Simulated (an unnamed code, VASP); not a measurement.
Two plane-wave programs on Be

INCAR

```
SYSTEM = Be
  PREC = Accurate
  ENCUT = 520
  EDIFF = 1E-6
  ISMEAR = 0
  SIGMA = 0.15
  LREAL = .FALSE.
  LASPH = .TRUE.
  NELM = 100
  ALGO = Fast
  ISIF = 2
  LWAVE = .FALSE.
  LCHARG = .FALSE.
  GGA = PE
  NBANDS = 15
```

File KPOINTS:

```
Automatic mesh
0
G
  28 28 6
  0 0 0
```

File POSCAR:

```
Be
1.0
   -1.2502160087      1.2502160087     -1.2502160087
   -1.2502160087     -1.2502160087      1.2502160087
    0.0000000000     11.7439367393     11.7439367393
Be
6
Direct
    0.0000000000      0.0000000000      0.5854989838
    0.5000000000      0.5000000000      0.0532175025
    0.0000000000      0.0000000000      0.1596737988
    0.5000000000      0.5000000000      0.2661300950
    0.0000000000      0.0000000000      0.3725863913
    0.5000000000      0.5000000000      0.4790426875
```

Input for the unnamed code:

```yaml
crystal:
  lattice:
    - [-1.2502160087, 1.2502160087, -1.2502160087]
    - [-1.2502160087, -1.2502160087, 1.2502160087]
    - [0.0, 11.7439367393, 11.7439367393]
  atoms:
    - { symbol: Be, position: [0.0, 0.0, 0.5854989838] }
    - { symbol: Be, position: [0.5, 0.5, 0.0532175025] }
    - { symbol: Be, position: [0.0, 0.0, 0.1596737988] }
    - { symbol: Be, position: [0.5, 0.5, 0.266130095] }
    - { symbol: Be, position: [0.0, 0.0, 0.3725863913] }
    - { symbol: Be, position: [0.5, 0.5, 0.4790426875] }
basis:
  ecutwfc: 420
kpoints:
  mp_grid: { grid: [28, 28, 6] }
hamiltonian:
  xc: pbe
scf:
  occupations: { method: gaussian, width: 0.15 }
output:
  forces: true
  stress: true
  eigenvalues: true
```

Alike in both runs: task single point; functional PBE; k mesh 28 × 28 × 6; occupations gaussian, width 0.15 eV; no spin polarisation.

|  | VASP | unnamed code |
| --- | --- | --- |
| version | VASP 6.6.1 | unnamed code |
| potentials or method | VASP PAW PBE potentials, release 64 (Be) | scalar-relativistic, plane waves, PAW |
| plane-wave cutoff (eV) | 520 | 420 |
| valence electrons in the cell | 12 | 12 |

```csv
,VASP,unnamed code,unnamed code less VASP
gap on the k mesh at the Fermi level (eV),none,none,-
rms of the force components (eV/Å),0.033,0.031,-0.0021
```

Atom by atom the forces differ by 0.002 eV/Å (rms over components). A gap of «none» marks a metal or a gap that the smearing closes. With one functional, cell and mesh, what is left measures potentials, basis and numerics.

Time and hardware:

|  | unnamed code | VASP |
| --- | --- | --- |
| wall time | 28 s | not given |
| run on | 2 threads | 1 core |
| processor | Arm Neoverse V1 | AMD EPYC 9R45 (Zen 5) |
| launch command | `dft run input.yaml --threads 2 --pin off --max-ram 5120MiB --backend cpu --events-out ev --progress --plain --runs-dir out` | `mpirun -np 1 vasp_std > vasp.out` |

Each time is that of a single run on a shared host, so it is rough. A time includes anything else that the run computed. The unnamed code was a development build. These times show the scale of the cost.
